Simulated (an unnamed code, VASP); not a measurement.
BAs: VASP beside the unnamed code

```
B As
1.0
    -4.80934    4.80934   -4.80934
     4.80934    4.80934    4.80934
     4.80934   -4.80934   -4.80934
B As
16 16
Direct
  0.00000 0.00000 0.75000
  0.00000 0.25000 0.50000
  0.00000 0.50000 0.25000
  0.00000 0.75000 0.00000
  0.25000 0.00000 0.50000
  0.25000 0.25000 0.25000
  0.25000 0.50000 0.00000
  0.25000 0.75000 0.75000
  0.50000 0.00000 0.25000
  0.50000 0.25000 0.00000
  0.50000 0.50000 0.75000
  0.50000 0.75000 0.50000
  0.75000 0.00000 0.00000
  0.75000 0.25000 0.75000
  0.75000 0.50000 0.50000
  0.75000 0.75000 0.25000
  0.00000 0.00000 0.00000
  0.00000 0.25000 0.75000
  0.00000 0.50000 0.50000
  0.00000 0.75000 0.25000
  0.25000 0.00000 0.75000
  0.25000 0.25000 0.50000
  0.25000 0.50000 0.25000
  0.25000 0.75000 0.00000
  0.50000 0.00000 0.50000
  0.50000 0.25000 0.25000
  0.50000 0.50000 0.00000
  0.50000 0.75000 0.75000
  0.75000 0.00000 0.25000
  0.75000 0.25000 0.00000
  0.75000 0.50000 0.75000
  0.75000 0.75000 0.50000
```

Alike in both runs: task single point; functional PBE; k mesh 1 × 1 × 1; occupations fermi-dirac, width 0.01 eV; no spin polarisation.

```csv
,VASP,unnamed code
version,VASP 6.6.1,unnamed code
potentials or method,"VASP PAW PBE potentials, release 64 (B, As)",plane-wave PAW DFT
plane-wave cutoff (eV),500,420
valence electrons in the cell,128,288
```

|  | VASP | unnamed code | unnamed code less VASP |
| --- | --- | --- | --- |
| gap on the k mesh at the Fermi level (eV) | 1.41 | 1.43 | +0.012 |

VASP's potentials hold 128 valence electrons a cell and the unnamed code's 288, so a difference there can come from the potentials and not from the codes.

The k mesh is coarse, so the values compare programs but aren't converged.

Time and hardware:

|  | VASP | unnamed code |
| --- | --- | --- |
| wall time | not given | 1.5 s |
| run on | 1 core | 8 threads |
| processor | Intel Xeon 8259CL | Arm Neoverse V2 |
| launch command | `mpirun -np 1 vasp_gam > vasp.out` | `dft run input.yaml --threads 8 --pin off --max-ram 18841MiB --backend cpu --events-out ev --progress --plain --runs-dir out` |

Each time is that of a single run on a shared host, so it is rough. A time includes anything else that the run computed. The unnamed code was a development build. These times show the scale of the cost.
